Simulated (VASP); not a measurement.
# Al3Si2MoN4 (an interface model) (d.s) in VASP: relaxation of the atoms with revPBE+D3(BJ)

Aim: the relaxation of the atoms of Al3Si2MoN4 (an interface model) (d.s) with revPBE+D3(BJ).

All numbers are computed with VASP 6.6.1; they aren't measurements. Logs are shortened: lines on timing, memory, paths and dates and some standing lists are left out, and cuts for length are marked.

### 1 The cell of the first run

The cell holds layers of an interface, 10 atoms: a = 2.887 Å, b = 2.887 Å, c = 28.461 Å, α = 90.00°, β = 90.00°, γ = 120.00°.

### 2 Relaxation of the atoms, revPBE+D3(BJ)

Input file INCAR:

```
PREC     = Accurate       # precision mode
ENCUT    = 520            # plane-wave cutoff, eV
EDIFF    = 1E-7           # SCF threshold, eV
ISMEAR   = 1              # smearing method
SIGMA    = 0.1            # smearing width, eV
LREAL    = False          # projectors in reciprocal space
LASPH    = True           # aspherical terms in the spheres
NELM     = 120            # most SCF steps
ALGO     = Normal         # electronic algorithm
ISIF     = 2              # what is computed and relaxed
LWAVE    = False          # write WAVECAR
LCHARG   = False          # write CHGCAR
LDIPOL   = True         
IDIPOL   = 3            
DIPOL    = 0.5 0.5 0.540
GGA      = RE             # functional
IVDW     = 12             # dispersion correction
IBRION   = 2              # ionic algorithm
NSW      = 80             # ionic steps
EDIFFG   = -0.08          # ionic threshold
GGA_COMPAT= False        
NELMIN   = 4            
NELMDL   = -8
```

Input file KPOINTS:

```
regular mesh
0
Gamma
  10 10 1
```

Input file POSCAR:

```
Al3Si2MoN4
1.0
    2.8872599532      0.0000000000      0.0000000000
   -1.4436299766      2.5004404420      0.0000000000
    0.0000000000      0.0000000000     28.4607608639
Al N Si Mo
3 4 2 1
Selective dynamics
Direct
    0.0000000000      0.0000000000      0.2459526656  F F F
    0.6666670000      0.3333330000      0.3260746032  T T T
    0.3333330000      0.6666670000      0.4061999930  T T T
    0.3333330000      0.6666670000      0.5080946688  T T T
    1.0000000000      0.0000000000      0.5871508827  T T T
    1.0000000000      0.0000000000      0.6749911204  T T T
    0.3333330000      0.6666670000      0.7540473344  T T T
    1.0000000000      0.0000000000      0.5256627163  T T T
    1.0000000000      0.0000000000      0.7364792868  T T T
    0.6666660000      0.3333340000      0.6310710016  T T T
```

Potentials or basis: VASP PAW PBE potentials, release 64 (Al, N, Si, Mo_sv).

Started as:

```bash
cat potpaw_PBE.64/Al/POTCAR potpaw_PBE.64/N/POTCAR potpaw_PBE.64/Si/POTCAR potpaw_PBE.64/Mo_sv/POTCAR > POTCAR
mpirun -np 1 vasp_std > vasp.out
```

OUTCAR:

```text
PREC = Accurate
   ENCUT = 520
   EDIFF = 1E-7
   ISMEAR = 1
   LREAL = False
   LASPH = True
   NELM = 120
   ISIF = 2
   GGA = RE
   IVDW = 12
   IBRION = 2
   NSW = 80
   EDIFFG = -0.08
   NELMIN = 4
   NELMDL = -8
 IVDW          = 12

 ion  position               nearest neighbor table
   1  0.000  0.000  0.246-   2 2.82   2 2.82   2 2.82
   2  0.667  0.333  0.326-   1 2.82   1 2.82   1 2.82   3 2.82   3 2.82   3 2.82
   3  0.333  0.667  0.406-   2 2.82   2 2.82   2 2.82
   4  0.333  0.667  0.508-   8 1.74   8 1.74   8 1.74
   5  0.000  0.000  0.587-   8 1.75  10 2.08  10 2.08  10 2.08
   6  0.000  0.000  0.675-   9 1.75  10 2.08  10 2.08  10 2.08
   7  0.333  0.667  0.754-   9 1.74   9 1.74   9 1.74
   8  0.000  0.000  0.526-   4 1.74   4 1.74   4 1.74   5 1.75
   9  0.000  0.000  0.736-   7 1.74   7 1.74   7 1.74   6 1.75
  10  0.667  0.333  0.631-   6 2.08   5 2.08   6 2.08   5 2.08   6 2.08   5 2.08

  LATTYP: Found a hexagonal cell.
 ALAT       =     2.8872599532
 C/A-ratio  =     9.8573600317

  Lattice vectors:

 A1 = (   2.8872599532,   0.0000000000,   0.0000000000)
 A2 = (  -1.4436299766,   2.5004404420,   0.0000000000)
 A3 = (   0.0000000000,   0.0000000000,  28.4607608639)

Analysis of symmetry for initial positions (statically):
=====================================================================
 Subroutine PRICEL returns:
 Original cell was already a primitive cell.

 Routine SETGRP: Setting up the symmetry group for a
 hexagonal supercell.

 Subroutine GETGRP returns: Found  6 space group operations
 (whereof  6 operations were pure point group operations)
 out of a pool of 24 trial point group operations.

The static configuration has the point symmetry C_3v.

Analysis of symmetry for dynamics (positions and initial velocities):
=====================================================================
 Subroutine PRICEL returns:
 Original cell was already a primitive cell.

 Routine SETGRP: Setting up the symmetry group for a
 hexagonal supercell.

 Subroutine GETGRP returns: Found  6 space group operations
 (whereof  6 operations were pure point group operations)
 out of a pool of 24 trial point group operations.

The dynamic configuration has the point symmetry C_3v.

Analysis of constrained symmetry for selective dynamics:
=====================================================================
 Subroutine PRICEL returns:
 Original cell was already a primitive cell.

 Routine SETGRP: Setting up the symmetry group for a
 hexagonal supercell.

 Subroutine GETGRP returns: Found  6 space group operations
 (whereof  6 operations were pure point group operations)
 out of a pool of 24 trial point group operations.

The constrained configuration has the point symmetry C_3v.

 Subroutine INISYM returns: Found  6 space group operations
 (whereof  6 operations are pure point group operations),
 and found     1 'primitive' translations

----------------------------------------------------------------------------------------

                                     Primitive cell

  volume of cell :     205.4702

  direct lattice vectors                    reciprocal lattice vectors
     2.887259953  0.000000000  0.000000000     0.346349139  0.199964771  0.000000000
    -1.443629977  2.500440442  0.000000000     0.000000000  0.399929542  0.000000000
     0.000000000  0.000000000 28.460760864     0.000000000  0.000000000  0.035136095

  length of vectors
     2.887259953  2.887259932 28.460760864     0.399929539  0.399929542  0.035136095

  position of ions in fractional coordinates (direct lattice)
     0.000000000  0.000000000  0.245952666
     0.666667000  0.333333000  0.326074603
     0.333333000  0.666667000  0.406199993
     0.333333000  0.666667000  0.508094669
     0.000000000  0.000000000  0.587150883
     0.000000000  0.000000000  0.674991120
     0.333333000  0.666667000  0.754047334
     0.000000000  0.000000000  0.525662716
     0.000000000  0.000000000  0.736479287
     0.666666000  0.333334000  0.631071002
[... 53 lines left out ...]
  0.300000  0.200000  0.000000     12.000000
  0.400000  0.200000  0.000000      6.000000
  0.300000  0.300000  0.000000      6.000000
   k-points           NKPTS =     14   k-points in BZ     NKDIM =     14   number of bands    NBANDS=     31
   number of dos      NEDOS =    301   number of ions     NIONS =     10
   total plane-waves  NPLWV = 124416
   dimension x,y,z NGX =    24 NGY =   24 NGZ =  216
   dimension x,y,z NGXF=    48 NGYF=   48 NGZF=  432
   ions per type =               3   4   2   1
   NGX,Y,Z   is equivalent  to a cutoff of  13.82, 13.82, 12.62 a.u.
   NGXF,Y,Z  is equivalent  to a cutoff of  27.64, 27.64, 25.23 a.u.
 SYSTEM =  unknown system
   PREC   = accura    normal or accurate (medium, high low for compatibility)
   ISTART =      0    job   : 0-new  1-cont  2-samecut
   ICHARG =      2    charge: 1-file 2-atom 10-const
   ISPIN  =      1    spin polarized calculation?
   LNONCOLLINEAR =      F non collinear calculations
   LSORBIT =      F    spin-orbit coupling
   LASPH  =      T    aspherical Exc in radial PAW
   ENCUT  =  520.0 eV  38.22 Ry    6.18 a.u.   5.37  5.37 52.92*2*pi/ulx,y,z
   NELM   =    120;   NELMIN=  4; NELMDL= -8     # of ELM steps
   EDIFF  = 0.1E-06   stopping-criterion for ELM
   LREAL  =      F    real-space projection
   EDIFFG = -.8E-01   stopping-criterion for IOM
   NSW    =     80    number of steps for IOM
   IBRION =      2    ionic relax: 0-MD 1-quasi-New 2-CG
   NFREE  =      1    steps in history (QN), initial steepest desc. (CG)
   ISIF   =      2    stress and relaxation
   ISYM   =      2    0-nonsym 1-usesym 2-fastsym
   POTIM  = 0.5000    time-step for ionic-motion
   TEBEG  =    0.0;   TEEND  =   0.0 temperature during run
   PSTRESS=    0.0 pullay stress
   NELECT =      51.0000    total number of electrons
   NUPDOWN=      -1.0000    fix difference up-down
   EMIN   =  10.00;   EMAX   =-10.00  energy-range for DOS
   EFERMI =   0.00;   METHOD = LEGACY
   ISMEAR =     1;   SIGMA  =   0.10  broadening in eV -4-tet -1-fermi 0-gaus
   EFERMI_NEDOS =   21; number of points for ismear=-14 and -15
   IALGO  =     38    algorithm
   IMIX   =      4    mixing-type and parameters
     AMIX     =   0.40;   BMIX     =  1.00
     AMIX_MAG =   1.60;   BMIX_MAG =  1.00
  volume/ion in A,a.u.               =      20.55       138.66
  Fermi-wavevector in a.u.,A,eV,Ry     =   1.028842  1.944229 14.401976  1.058515
  Thomas-Fermi vector in A             =   2.162859
   LORBIT       =      0    0 simple, 1 ext, 2 COOP (PROOUT), +10 PAW based schemes
   GGA     = RE    functional components
   LHFCALC =     F    Hartree Fock is set to
   AEXX    =    0.0000 exact exchange contribution
   IVDW    =    12    specifies the selected vdW correction
   LEPSILON=     F    determine dielectric tensor
   LRPA    =     F    only Hartree local field effects (RPA)
 conjugate gradient relaxation of ions
 non-spin polarized calculation
 Methfessel and Paxton  Order N= 1 SIGMA  =   0.10
  energy-cutoff  :      520.00
  volume of cell :      205.47
 maximum number of plane-waves:      5613
 NGX is ok and might be reduce to    24
   NGX = 11   NGY = 11   NGZ =105

--------------------------------------- Ionic step        1  -------------------------------------------

 number of electron      50.9999997 magnetization

 Free energy of the ion-electron system (eV)
  ---------------------------------------------------
  ext. energy  EPLUGINS =         0.00000000
  ---------------------------------------------------
  free energy    TOTEN  =       -69.04783882 eV

  energy without entropy =      -69.04323755  energy(sigma->0) =      -69.04630506

------------------------ aborting loop because EDIFF is reached ----------------------------------------

 Edisp (eV)   -5.55073

 E8    (eV) :    -3.7543
[... 33 lines left out ...]
  FREE ENERGIE OF THE ION-ELECTRON SYSTEM (eV)
  ---------------------------------------------------
  free  energy   TOTEN  =       -74.5985663900 eV

  energy  without entropy=      -74.5939651197  energy(sigma->0) =      -74.59703263

 dipolmoment           0.000000      0.000000      0.006361 electrons x Angstroem

--------------------------------------- Ionic step        2  -------------------------------------------

 number of electron      50.9999996 magnetization

------------------------ aborting loop because EDIFF is reached ----------------------------------------
[... 93 lines left out ...]
 number of electron      50.9999996 magnetization

------------------------ aborting loop because EDIFF is reached ----------------------------------------

 vacuum level on the upper side and lower side of the slab       (xc-potential included)        -0.469        -0.038

 Edisp (eV)   -5.55621

 E8    (eV) :    -3.7581

  FORCE on cell =-STRESS in cart. coord.  units (eV):
  Direction    XX          YY          ZZ          XY          YZ          ZX
  --------------------------------------------------------------------------------------
  -------------------------------------------------------------------------------------
  Total      -3.17840    -3.17840    -0.61961     0.00000     0.00000     0.00000
  in kB     -24.78391   -24.78391    -4.83146     0.00000     0.00000     0.00000
  external pressure =      -18.13 kB  Pullay stress =        0.00 kB
[... 31 lines left out ...]
--------------------------------------- Ionic step        5  -------------------------------------------

 number of electron      50.9999996 magnetization

 dipolmoment           0.000000      0.000000     -0.021968 electrons x Angstroem

 Free energy of the ion-electron system (eV)
  ---------------------------------------------------
  ext. energy  EPLUGINS =         0.00000000
  ---------------------------------------------------
  free energy    TOTEN  =       -69.05525175 eV

  energy without entropy =      -69.05035371  energy(sigma->0) =      -69.05361907

 E-fermi :   4.3050     XC(G=0):  -7.0332

 val. band max:        4.2059697418   @ k =   0.4000   0.2000   0.0000
 cond. band min:       4.3282239997   @ k =   0.3000   0.2000   0.0000
 fundamental gap:      0.1222542580
 Fermi energy:         4.3049983999

 k-point     1 :       0.0000    0.0000    0.0000
  band No.  band energies     occupation
      1     -59.0166      2.00000
      2     -33.1433      2.00000
      3     -32.7090      2.00000
      4     -32.7090      2.00000
      5     -16.7561      2.00000
      6     -16.4644      2.00000
[... 465 lines left out ...]
     30       6.3263      0.00000
     31       6.5876      0.00000

------------------------ aborting loop because EDIFF is reached ----------------------------------------

 vacuum level on the upper side and lower side of the slab       (xc-potential included)        -0.350         0.011

 Edisp (eV)   -5.55593

 E8    (eV) :    -3.7579

  FORCE on cell =-STRESS in cart. coord.  units (eV):
  Direction    XX          YY          ZZ          XY          YZ          ZX
  --------------------------------------------------------------------------------------
  -------------------------------------------------------------------------------------
  Total      -3.20650    -3.20650    -0.67656     0.00000    -0.00000     0.00000
  in kB     -25.00306   -25.00306    -5.27551     0.00000    -0.00000     0.00000
  external pressure =      -18.43 kB  Pullay stress =        0.00 kB
[... 25 lines left out ...]
  FREE ENERGIE OF THE ION-ELECTRON SYSTEM (eV)
  ---------------------------------------------------
  free  energy   TOTEN  =       -74.6111789908 eV

  energy  without entropy=      -74.6062809530  energy(sigma->0) =      -74.60954631

 reached required accuracy - stopping structural energy minimisation

 vacuum level on the upper side and lower side of the slab         7.553         7.943
```

Run time: 26 min. Hardware: 1 thread of Intel Xeon 8259CL, shared host; peak memory 0.45 GiB.

What came out:

- Free energy: -74.6112 eV
- Energy gained by relaxing: 1.3 meV/atom
- Ionic steps: 5
- Dispersion energy per atom: -0.556 eV

Step by step:
| step | energy change (eV) | largest force on free atoms (eV/Å) | pressure (GPa) |
| --- | --- | --- | --- |
| 1 | 0.0000 | 0.6850 | -1.90 |
| 2 | 0.0177 | 1.1531 | -1.78 |
| 3 | -0.0103 | 0.2524 | -1.89 |
| 4 | -0.0125 | 0.0932 | -1.81 |
| 5 | -0.0126 | 0.0745 | -1.84 |

Final structure:
```cif
data_structure
_symmetry_space_group_name_H-M 'P 1'
_symmetry_Int_Tables_number 1
_cell_length_a 2.8873
_cell_length_b 2.8873
_cell_length_c 28.4608
_cell_angle_alpha 90.000
_cell_angle_beta 90.000
_cell_angle_gamma 120.000
_cell_volume 205.47
loop_
_atom_site_label
_atom_site_type_symbol
_atom_site_fract_x
_atom_site_fract_y
_atom_site_fract_z
_atom_site_occupancy
Al1 Al 0.00000 0.00000 0.24595 1
Al2 Al 0.66667 0.33333 0.32605 1
Al3 Al 0.33333 0.66667 0.40632 1
N1 N 0.33333 0.66667 0.50794 1
N2 N 0.00000 0.00000 0.58711 1
N3 N 0.00000 0.00000 0.67481 1
N4 N 0.33333 0.66667 0.75425 1
Si1 Si 0.00000 0.00000 0.52640 1
Si2 Si 0.00000 0.00000 0.73597 1
Mo1 Mo 0.66667 0.33333 0.63102 1
```

Levels at points of the mesh, in eV from the Fermi level:
```
           k point  band 23  band 24  band 25  band 26  band 27  band 28
(0.00, 0.00, 0.00)    -4.46    -2.70    -1.97     0.82     0.82     1.00
(0.50, 0.00, 0.00)    -3.40    -3.03    -2.80    -0.50    -0.18     0.42
```

Caveat: the PAW data sets were made with another functional, which shifts forces and pressure a little; the relaxation stopped at a loose force limit of 0.08 eV/Å, so its end isn't a converged minimum.
